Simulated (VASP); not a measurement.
Here is a VASP 6.6.1 calculation.

The input INCAR:

```
SYSTEM = H3CCl
PREC     = Accurate       ! precision mode
ENCUT    = 520            ! plane-wave cutoff, eV
EDIFF    = 1E-6           ! SCF threshold, eV
ISMEAR   = -1             ! smearing method
SIGMA    = 0.05           ! smearing width, eV
LREAL    = Auto         
LASPH    = .True.         ! aspherical terms in the spheres
NELM     = 100            ! most SCF steps
ALGO     = Normal         ! electronic algorithm
ISIF     = 2              ! what is computed and relaxed
LWAVE    = .False.        ! write WAVECAR
LCHARG   = .False.        ! write CHGCAR
GGA      = PE             ! functional
IVDW     = 12             ! dispersion correction
NBANDS   = 82             ! bands
```

Contents of KPOINTS:

```
Automatic mesh
0
Gamma
  1 1 1
  0 0 0
```

POSCAR

```
H3CCl
1.0
    9.8538750000      0.0000000000      0.0000000000
    0.0000000000      9.8538750000      0.0000000000
    0.0000000000      0.0000000000      9.8538750000
C Cl H
8 8 24
Direct
    0.6921033604      0.8058555644      0.6928949271
    0.0123809161      0.3776889802      0.6041785592
    0.3788864787      0.3441285789      0.6002511702
    0.9796146186      0.8505080489      0.8979208687
    0.1115500247      0.5102053761      0.9101394122
    0.5688117619      0.4697542845      0.0152224379
    0.4554553412      0.1203993353      0.0516446576
    0.3203003894      0.7221828976      0.3847724880
    0.6177569738      0.6556303992      0.6094556710
   -0.0086260481      0.2105973538      0.5430858419
    0.3453463739      0.1852570689      0.5302989941
    0.8925118291      1.0020829369      0.9813601248
   -0.0539584681      0.4448909693      0.9415179308
    0.5963948193      0.6553462470      0.0101381436
    0.5575268613      0.1202471109      0.2216589920
    0.4131166673      0.5850388806      0.3274549352
    0.6018546003      0.8818865675      0.6998262105
    0.7465895396      0.7462242011      0.7692811204
    0.7762428486      0.8320178610      0.6334969745
   -0.0550240388      0.4187997108      0.6733290203
    0.1023759688      0.3575750656      0.6535195545
    0.0177392143      0.4243609747      0.4981390570
    0.4245943855      0.4137661580      0.5234083038
    0.3030888864      0.4091588335      0.6530933262
    0.4473773008      0.3275665665      0.6726896779
    1.0965635347      0.8463371009      0.9014118811
    0.9345764991      0.7586863036      0.9255242227
    0.9466428182      0.8938615519      0.8027501871
    0.1206834875      0.5892301252      0.9964607832
    0.1762453857      0.4314850757      0.9326077305
    0.1136507212      0.5404878791      0.8033387880
    0.6043612285      0.4321142698     -0.0881582119
    0.6367647245      0.4106404841      0.0850325380
    0.4758026665      0.4571501059      0.0482246832
    0.4081440043      0.2184622801      0.0191701234
    0.5518336695      0.1371034238     -0.0127868478
    0.4041049841      0.0318554883      0.0034910124
    0.4145272799      0.7632428867      0.4299729802
    0.2886580152      0.7919625528      0.2990397179
    0.2464208243      0.6993593891      0.4647613249
```

Potentials or basis: VASP PAW PBE potentials, release 64 (C, Cl, H).

The run is started by

```sh
$ cat potpaw_PBE.64/C/POTCAR potpaw_PBE.64/Cl/POTCAR potpaw_PBE.64/H/POTCAR > POTCAR
$ mpirun -np 1 vasp_gam > vasp.out
```

(1) What does it give for the dispersion energy per atom?

(2) What does it give for the largest force?

## Answers

(1) -0.034 eV.

(2) 6.581 eV/Å.

Caveat: the k points lie up to 0.64 Å⁻¹ apart; the atoms stand as in a frame of molecular dynamics.

The PBE+D3(BJ) single point behind this (40 atoms in its input) needed 99 s on one MPI rank of Intel Xeon 6975P-C (Granite Rapids). The host was shared with other jobs.
